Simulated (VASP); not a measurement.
## AlCo (WC type): single point with PBE

Crystal: AlCo (WC type).

```
Co Al
1.0
     2.59889    0.00000    0.00000
    -1.29944    2.25070    0.00000
     0.00000    0.00000    3.67753
Co Al
1 1
Direct
  0.00000 0.00000 0.00000
  0.33333 0.66667 0.50000
```

```
Program             : VASP 6.6.1
Task                : single point
Functional          : PBE
Potentials or basis : VASP PAW PBE potentials, release 64 (Co, Al)
Cutoff              : 520 eV
k mesh              : 15 × 15 × 14
Occupations         : fermi-dirac, width 0.1 eV
Spin                : no spin polarisation
```

* Pressure: 26.5 GPa
* Band gap on the k mesh: zero (bands 6 and 7 overlap by 1.82 eV)

Stress tensor (GPa, compression positive):
```
26.60  0.00  0.00
 0.00 26.60  0.00
 0.00  0.00 26.17
```

Levels at points of the mesh, in eV from the Fermi level:
```csv
k point,band 3,band 4,band 5,band 6,band 7,band 8,band 9,band 10
"(0.00, 0.00, 0.00)",-1.58,-1.58,-1.43,-0.61,-0.61,4.15,14.25,14.25
"(0.00, 0.00, 0.50)",-2.04,-1.57,-1.57,-0.72,-0.72,10.84,15.51,15.51
```

It took 54 s on 1 thread of Intel Xeon 6455B, with other jobs on the host, peak memory 0.19 GiB.

Caveat: the cell stands under pressure; the run has no spin polarisation. Spin polarisation is off, so any magnetic state and its effect on volume and gap are missing.
